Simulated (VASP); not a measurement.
# CsAg in VASP: notebook

The runs below take CsAg through relaxation of cell and atoms, single point, with PBE.

All numbers are computed with VASP 6.6.1; they aren't measurements. Logs are shortened: lines on timing, memory, paths and dates and some standing lists are left out, and cuts for length are marked.

## (1) The cell of the first run

Symmetry: P-6m2, No. 187, hexagonal system. Conventional cell: a = 5.253 Å, b = 5.253 Å, c = 4.751 Å, α = 90.00°, β = 90.00°, γ = 120.00°. Cs (site symmetry -6m2) has 6 Ag at 3.85 Å and 8 Cs at 4.75 to 5.25 Å within 5.3 Å. Within 5.3 Å of Ag (site symmetry -6m2) lie 6 Cs at 3.85 Å and 8 Ag at 4.75 to 5.25 Å.

The cell was built from a structure type or drawn by symmetry, and may not be a known phase.

## (2) Relaxation of cell and atoms, PBE

INCAR

```
ALGO = Normal
EDIFF = 1E-6
EDIFFG = -0.01
ENCUT = 600
GGA = PE
IBRION = 2
ISIF = 3
ISMEAR = 0
LASPH = True
LCHARG = False
LREAL = False
LWAVE = False
NELM = 80
NSW = 100
PREC = Accurate
SIGMA = 0.02
```

KPOINTS

```
k-points
0
Gamma
  6 6 6
```

POSCAR

```
CsAg
1.0
    5.2525056713      0.0000000000      0.0000000000
   -2.6262528357      4.5488033449      0.0000000000
    0.0000000000      0.0000000000      4.7513367316
Cs Ag
1 1
Direct
    0.0000000000      0.0000000000      0.0000000000
    0.3333333333      0.6666666667      0.5000000000
```

Potentials or basis: VASP PAW PBE potentials, release 64 (Cs_sv, Ag).

On the command line:

```bash
$ cat potpaw_PBE.64/Cs_sv/POTCAR potpaw_PBE.64/Ag/POTCAR > POTCAR
$ mpirun -np 1 vasp_std > vasp.out
```

OUTCAR:

```text
EDIFF = 1E-6
   EDIFFG = -0.01
   ENCUT = 600
   GGA = PE
   IBRION = 2
   ISIF = 3
   ISMEAR = 0
   LASPH = True
   LREAL = False
   NELM = 80
   NSW = 100
   PREC = Accurate

 ion  position               nearest neighbor table
   1  0.000  0.000  0.000-
   2  0.333  0.667  0.500-

  LATTYP: Found a hexagonal cell.
 ALAT       =     5.2525056713
 C/A-ratio  =     0.9045847885

  Lattice vectors:

 A1 = (   5.2525056713,   0.0000000000,   0.0000000000)
 A2 = (  -2.6262528357,   4.5488033449,   0.0000000000)
 A3 = (   0.0000000000,   0.0000000000,   4.7513367316)

Analysis of symmetry for initial positions (statically):
=====================================================================
 Subroutine PRICEL returns:
 Original cell was already a primitive cell.

 Routine SETGRP: Setting up the symmetry group for a
 hexagonal supercell.

 Subroutine GETGRP returns: Found 12 space group operations
 (whereof 12 operations were pure point group operations)
 out of a pool of 24 trial point group operations.

The static configuration has the point symmetry D_3h.

Analysis of symmetry for dynamics (positions and initial velocities):
=====================================================================
 Subroutine PRICEL returns:
 Original cell was already a primitive cell.

 Routine SETGRP: Setting up the symmetry group for a
 hexagonal supercell.

 Subroutine GETGRP returns: Found 12 space group operations
 (whereof 12 operations were pure point group operations)
 out of a pool of 24 trial point group operations.

The dynamic configuration has the point symmetry D_3h.

 Subroutine INISYM returns: Found 12 space group operations
 (whereof 12 operations are pure point group operations),
 and found     1 'primitive' translations

----------------------------------------------------------------------------------------

                                     Primitive cell

  volume of cell :     113.5219

  direct lattice vectors                    reciprocal lattice vectors
     5.252505671  0.000000000  0.000000000     0.190385325  0.109919019  0.000000000
    -2.626252836  4.548803345  0.000000000     0.000000000  0.219838037  0.000000000
     0.000000000  0.000000000  4.751336732     0.000000000  0.000000000  0.210467087

  length of vectors
     5.252505671  5.252505671  4.751336732     0.219838037  0.219838037  0.210467087

  position of ions in fractional coordinates (direct lattice)
     0.000000000  0.000000000  0.000000000
     0.333333333  0.666666667  0.500000000

[... 90 lines left out ...]
   EFERMI =   0.00;   METHOD = LEGACY
   ISMEAR =     0;   SIGMA  =   0.02  broadening in eV -4-tet -1-fermi 0-gaus
   EFERMI_NEDOS =   21; number of points for ismear=-14 and -15
   IALGO  =     38    algorithm
   IMIX   =      4    mixing-type and parameters
     AMIX     =   0.40;   BMIX     =  1.00
     AMIX_MAG =   1.60;   BMIX_MAG =  1.00
  volume/ion in A,a.u.               =      56.76       383.04
  Fermi-wavevector in a.u.,A,eV,Ry     =   0.917751  1.734298 11.459744  0.842267
  Thomas-Fermi vector in A             =   2.042756
   LORBIT       =      0    0 simple, 1 ext, 2 COOP (PROOUT), +10 PAW based schemes
   GGA     = PE    functional components
   LHFCALC =     F    Hartree Fock is set to
   AEXX    =    0.0000 exact exchange contribution
   IVDW    =     0    specifies the selected vdW correction
   LEPSILON=     F    determine dielectric tensor
   LRPA    =     F    only Hartree local field effects (RPA)
 conjugate gradient relaxation of ions
 non-spin polarized calculation
 Gauss-broadening in eV      SIGMA  =   0.02
  energy-cutoff  :      600.00
  volume of cell :      113.52
 maximum number of plane-waves:      3811
 NGX is ok and might be reduce to    42
   NGX = 21   NGY = 21   NGZ = 19

 number of electron      19.9999997 magnetization

 Free energy of the ion-electron system (eV)
  ---------------------------------------------------
  ext. energy  EPLUGINS =         0.00000000
  ---------------------------------------------------
  free energy    TOTEN  =        -3.35036117 eV

  energy without entropy =       -3.35036117  energy(sigma->0) =       -3.35036117

 E-fermi :   0.3989     XC(G=0):  -6.7734

 val. band max:        0.2779878616   @ k =   0.3333   0.3333   0.5000
 cond. band min:       1.3769512609   @ k =   0.0000   0.0000   0.5000
 fundamental gap:      1.0989633992
 Fermi energy:         0.3989222496

 k-point     1 :       0.0000    0.0000    0.0000
  band No.  band energies     occupation
      1     -21.5929      2.00000
      2      -8.3688      2.00000
      3      -8.3688      2.00000
      4      -8.2961      2.00000
      5      -2.5130      2.00000
      6      -2.4143      2.00000
      7      -2.4143      2.00000
      8      -2.4016      2.00000
      9      -2.4016      2.00000
     10      -1.3404      2.00000
     11       3.8358      0.00000
     12       3.8517      0.00000
     13       3.8517      0.00000
     14       5.8426      0.00000
[... 377 lines left out ...]
      1     -21.5739      2.00000
      2      -8.5620      2.00000
      3      -8.4558      2.00000
      4      -8.3706      2.00000
      5      -2.4556      2.00000
      6      -2.4212      2.00000
      7      -2.4139      2.00000
      8      -2.3938      2.00000
      9      -2.3499      2.00000
     10       0.1997      2.00000
     11       2.3228      0.00000
     12       3.3825      0.00000
     13       3.7625      0.00000
     14       4.3302      0.00000

 [... further k-points ...]

------------------------ aborting loop because EDIFF is reached ----------------------------------------

  FORCE on cell =-STRESS in cart. coord.  units (eV):
  Direction    XX          YY          ZZ          XY          YZ          ZX
  --------------------------------------------------------------------------------------
  -------------------------------------------------------------------------------------
  Total        0.0151153      0.0151153      0.0094075     -0.0000000     -0.0000000     -0.0000000
  in kB        0.2133282      0.2133282      0.1327716     -0.0000000     -0.0000000     -0.0000000
  external PRESSURE =       0.1864760 kB  Pullay stress =       0.0000000 kB

 VOLUME and BASIS-vectors are now :
 -----------------------------------------------------------------------------
  energy-cutoff  :      600.00
  volume of cell :      113.52
      direct lattice vectors                 reciprocal lattice vectors
     5.252505671  0.000000000  0.000000000     0.190385325  0.109919019  0.000000000
    -2.626252836  4.548803345  0.000000000     0.000000000  0.219838037  0.000000000
     0.000000000  0.000000000  4.751336732     0.000000000  0.000000000  0.210467087

 POSITION                                       TOTAL-FORCE (eV/Angst)
 -----------------------------------------------------------------------------------
      0.00000      0.00000      0.00000        -0.000000      0.000000      0.000000
     -0.00000      3.03254      2.37567         0.000000     -0.000000      0.000000
 -----------------------------------------------------------------------------------
    total drift:                                0.000000     -0.000000     -0.000000

  FREE ENERGIE OF THE ION-ELECTRON SYSTEM (eV)
  ---------------------------------------------------
  free  energy   TOTEN  =        -3.3503611656 eV

  energy  without entropy=       -3.3503611656  energy(sigma->0) =       -3.35036117

 reached required accuracy - stopping structural energy minimisation
```

OSZICAR:

```text
N       E                     dE             d eps       ncg     rms          rms(c)
DAV:   1     0.121237615107E+03    0.12124E+03   -0.90677E+03   784   0.133E+03
DAV:   2     0.436588742447E+01   -0.11687E+03   -0.11202E+03  1104   0.216E+02
DAV:   3    -0.330902358400E+01   -0.76749E+01   -0.76549E+01   976   0.563E+01
DAV:   4    -0.338572152802E+01   -0.76698E-01   -0.76687E-01   874   0.616E+00
DAV:   5    -0.338644560045E+01   -0.72407E-03   -0.72406E-03   958   0.628E-01    0.156E+00
DAV:   6    -0.335362669449E+01    0.32819E-01   -0.42802E-02   886   0.184E+00    0.741E-01
DAV:   7    -0.334373512861E+01    0.98916E-02   -0.40089E-02   916   0.136E+00    0.268E-01
DAV:   8    -0.334829619456E+01   -0.45611E-02   -0.89431E-03   830   0.605E-01    0.151E-01
DAV:   9    -0.335013446087E+01   -0.18383E-02   -0.22783E-03   784   0.247E-01    0.241E-02
DAV:  10    -0.335029262649E+01   -0.15817E-03   -0.14608E-04   874   0.569E-02    0.985E-03
DAV:  11    -0.335035713649E+01   -0.64510E-04   -0.10207E-04   784   0.476E-02    0.507E-03
DAV:  12    -0.335036108395E+01   -0.39475E-05   -0.87207E-06   940   0.160E-02    0.168E-03
DAV:  13    -0.335036116556E+01   -0.81611E-07   -0.26667E-07   656   0.277E-03
   1 F= -.33503612E+01 E0= -.33503612E+01  d E =-.335036E+01
```

It took 34 s on 1 thread of Intel Xeon Platinum 8488C (Sapphire Rapids), shared host; peak memory 0.27 GiB.

What came out:

- Free energy: -3.3504 eV
- Pressure after relaxing: 0.0 GPa
- Band gap on the k mesh: 1.10 eV (least direct gap 1.16 eV)

Final structure:
```
CELL_PARAMETERS angstrom
5.25251 0.00000 0.00000
-2.62625 4.54880 0.00000
0.00000 0.00000 4.75134
ATOMIC_POSITIONS crystal
Cs 0.00000 0.00000 0.00000
Ag 0.33333 0.66667 0.50000
```

Caveat: the relaxation stopped at its first step, so nothing moved; spin-orbit coupling is left out, which moves the levels of the heavy elements.

## (3) Single point, PBE

INCAR

```
PREC = Accurate ; ENCUT = 520
EDIFF = 1E-7 ; ISMEAR = 0
SIGMA = 0.1 ; LREAL = F
LASPH = T ; NELM = 100
ALGO = Normal ; ISIF = 2
LWAVE = F ; LCHARG = F
GGA = PE ; NBANDS = 50
```

KPOINTS

```
Automatic mesh
0
Gamma
  4 2 2
```

POSCAR

```
CsAg
1.0
    2.6262528357     -4.5488033449      0.0000000000
   -7.8787585070     -4.5488033449      0.0000000000
    0.0000000000      0.0000000000     -9.5026734632
Cs Ag
4 4
Direct
    0.0000000000      1.0000000000      0.0000000000
    0.0000000000      1.0000000000      0.5000000000
    0.5000000000      0.5000000000      0.0000000000
    0.5000000000      0.5000000000      0.5000000000
    0.5000000000      0.8333333333      0.7500000000
    0.5000000000      0.8333333333      0.2500000000
    1.0000000000      0.3333333333      0.7500000000
    1.0000000000      0.3333333333      0.2500000000
```

Potentials or basis: VASP PAW PBE potentials, release 64 (Cs_sv, Ag).

On the command line:

```bash
$ cat potpaw_PBE.64/Cs_sv/POTCAR potpaw_PBE.64/Ag/POTCAR > POTCAR
$ mpirun -np 1 vasp_std > vasp.out
```

It took 4 min on 1 thread of Intel Xeon Platinum 8488C (Sapphire Rapids), shared host; peak memory 0.57 GiB.

Results (log left out):

| Item | Value |
| --- | --- |
| Free energy | -13.3833 eV |
| Pressure | 0.0 GPa |
| Band gap on the k mesh | 1.11 eV |

Levels at points of the mesh, in eV from the valence-band top:
```tsv
k point	band 38	band 39	band 40	band 41	band 42	band 43
(0.00, 0.00, 0.00)	-0.32	-0.07	-0.05	1.11	1.49	2.34
(0.50, 0.00, 0.00)	-0.36	-0.02	-0.02	1.88	1.88	2.27
(0.00, 0.50, 0.00)	-1.09	-0.06	-0.06	1.73	1.73	2.45
(0.50, 0.50, 0.00)	-0.32	-0.07	-0.07	1.49	1.49	2.34
(0.00, 0.00, 0.50)	-1.06	-0.18	-0.18	1.78	1.78	2.65
(0.50, 0.00, 0.50)	-0.20	-0.20	-0.20	2.21	2.21	2.21
(0.00, 0.50, 0.50)	-0.67	-0.67	-0.67	2.58	2.58	2.58
(0.50, 0.50, 0.50)	-0.18	-0.18	-0.18	1.78	1.78	1.78
```

Caveat: spin-orbit coupling is left out, which moves the levels of the heavy elements. A k mesh can miss the band edges.

## (4) Single point, PBE

INCAR

```
ALGO = Normal ; EDIFF = 1E-7
ENCUT = 520 ; GGA = PE
ISIF = 2 ; ISMEAR = 0
LASPH = T ; LCHARG = T
LELF = T ; LREAL = F
LVHAR = T ; LWAVE = F
NBANDS = 50 ; NELM = 60
PREC = Accurate ; SIGMA = 0.1
```

KPOINTS

```
k-points
0
Gamma
  4 2 2
```

POSCAR

```
CsAg
1.0
    2.6063421985     -4.5733165307     -0.0028748845
   -7.8580242010     -4.5961217837      0.0050154785
    0.0067548418     -0.0018316968     -9.5281296717
Cs Ag
4 4
Direct
   -0.0016104816      0.9997484589      0.0002023590
   -0.0022132545      1.0000505209      0.4999081310
    0.4984633515      0.4998729524      0.0000006407
    0.4991938125      0.4997249956      0.5000028780
    0.5007541228      0.8332817839      0.7494588736
    0.5004160910      0.8334365884      0.2502793376
    1.0020422444      0.3335304912      0.7502245931
    1.0029541139      0.3336875421      0.2499231870
```

On the command line:

```bash
$ cat potpaw_PBE.64/Cs_sv/POTCAR potpaw_PBE.64/Ag/POTCAR > POTCAR
$ mpirun -np 1 vasp_std > vasp.out
```

It took 3.7 min on 1 thread of Intel Xeon Platinum 8488C (Sapphire Rapids), shared host; peak memory 0.55 GiB.

Results (log left out):

```
Free energy            : -13.3835 eV
Pressure               : 0.0 GPa
Largest force          : 0.004 eV/Å
Band gap on the k mesh : 1.11 eV
```

Forces on the atoms (eV/Å):
```
Cs   0.000  0.002  0.003
Cs   0.001  0.001 -0.001
Cs   0.001 -0.002  0.000
Cs   0.001  0.000  0.000
Ag  -0.001 -0.002 -0.003
Ag   0.000 -0.002  0.001
Ag   0.000  0.001  0.000
Ag  -0.001  0.003  0.000
```

Levels at points of the mesh, in eV from the valence-band top:
| k point | band 38 | band 39 | band 40 | band 41 | band 42 | band 43 |
| --- | --- | --- | --- | --- | --- | --- |
| (0.00, 0.00, 0.00) | -0.32 | -0.07 | -0.06 | 1.11 | 1.49 | 2.33 |
| (0.50, 0.00, 0.00) | -0.36 | -0.03 | -0.03 | 1.88 | 1.89 | 2.27 |
| (0.00, 0.50, 0.00) | -1.08 | -0.07 | -0.07 | 1.73 | 1.73 | 2.45 |
| (0.50, 0.50, 0.00) | -0.32 | -0.08 | -0.05 | 1.46 | 1.50 | 2.33 |
| (0.00, 0.00, 0.50) | -1.06 | -0.18 | -0.18 | 1.78 | 1.78 | 2.63 |
| (0.50, 0.00, 0.50) | -0.20 | -0.20 | -0.20 | 2.20 | 2.21 | 2.21 |
| (0.00, 0.50, 0.50) | -0.67 | -0.67 | -0.67 | 2.58 | 2.58 | 2.58 |
| (0.50, 0.50, 0.50) | -0.19 | -0.17 | -0.17 | 1.77 | 1.78 | 1.78 |

Caveat: spin-orbit coupling is left out, which moves the levels of the heavy elements. A k mesh can miss the band edges.

## (5) Overview

| task | cell | k mesh | cutoff (eV) | smearing | gap on the mesh (eV) | pressure (GPa) |
| --- | --- | --- | --- | --- | --- | --- |
| relaxation of cell and atoms | relaxed from a = 5.253, b = 5.253, c = 4.751 Å, angles 90.0, 90.0, 120.0°, 2 atoms, atomic positions A | 6 × 6 × 6 | 600 | gaussian 0.02 eV | 1.10 | 0.0 |
| single point | a = 5.253, b = 9.098, c = 9.503 Å, 8 atoms, atomic positions B | 4 × 2 × 2 | 520 | gaussian 0.1 eV | 1.11 | 0.0 |
| single point | a = 5.264, b = 9.103, c = 9.528 Å, angles 90.1, 89.9, 89.4°, 8 atoms, atomic positions C | 4 × 2 × 2 | 520 | gaussian 0.1 eV | 1.11 | 0.0 |

Alike in all rows: level PBE; potentials or basis VASP PAW PBE potentials, release 64 (Cs_sv, Ag); no spin polarisation.

Caveats: spin-orbit coupling is left out, which moves the levels of the heavy elements; the relaxation stopped at its first step, so nothing moved (at least some runs).

Absolute energies hang on the potentials; compare differences alone.
